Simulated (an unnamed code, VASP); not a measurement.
**Y3ScO6: VASP beside the unnamed code**

```
Y Sc O
1.0
    -1.81711    3.14732    0.00000
    -3.63421    0.00000    0.00000
    -1.81711    1.04911   12.10918
Y Sc O
3 1 6
Cartesian
  -5.4513 3.1473 5.8334
  -5.4513 3.1473 11.8201
  -1.8171 1.0491 8.8108
  -1.8171 1.0491 2.9446
  -5.4513 3.1473 3.2442
  -5.4513 3.1473 9.3213
  -1.8171 1.0491 5.1013
  -1.8171 1.0491 11.0760
  -1.8171 1.0491 0.9812
  -3.6342 2.0982 7.1731
```

Alike in both runs: task single point; functional PBE; k mesh 6 × 6 × 6; occupations gaussian, width 0.1 eV; no spin polarisation.

|  | VASP | unnamed code |
| --- | --- | --- |
| version | VASP 6.6.1 | unnamed code |
| potentials or method | VASP PAW PBE potentials, release 64 (Y_sv, Sc_sv, O) | scalar-relativistic, plane waves, PAW |
| plane-wave cutoff (eV) | 520 | 420 |
| valence electrons in the cell | 80 | 80 |

VASP gave:

```
gap on the k mesh at the Fermi level (eV)                     : 2.96
least direct gap on the mesh (eV)                             : 3.35
pressure (GPa)                                                : 0.2
traceless stress, the component that is largest in VASP (GPa) : 0.14
rms of the force components (eV/Å)                            : 0.022
```

**Question.** What did the unnamed code give for the same quantities?

**Answer.** gap on the k mesh at the Fermi level (eV): 2.98; least direct gap on the mesh (eV): 3.38; pressure (GPa): 0.0; traceless stress, the component that is largest in VASP (GPa): 0.01; rms of the force components (eV/Å): 0.001.

Atom by atom the forces differ by 0.022 eV/Å (rms over components). With one functional, cell and mesh, what is left measures potentials, basis and numerics.

Cost of the runs:

|  | VASP | unnamed code |
| --- | --- | --- |
| wall time | not given | 6.5 s |
| run on | 1 core | 4 threads |
| processor | Intel Xeon Platinum 8559C (Emerald Rapids) | Arm Neoverse V2 |
| launch command | `mpirun -np 1 vasp_std > vasp.out` | `dft run input.yaml --threads 4 --pin off --max-ram 8192MiB --backend cpu --events-out ev --progress --plain --runs-dir out` |

Each time is that of a single run on a shared host, so it is rough. A time includes anything else that the run computed. The unnamed code was a development build.
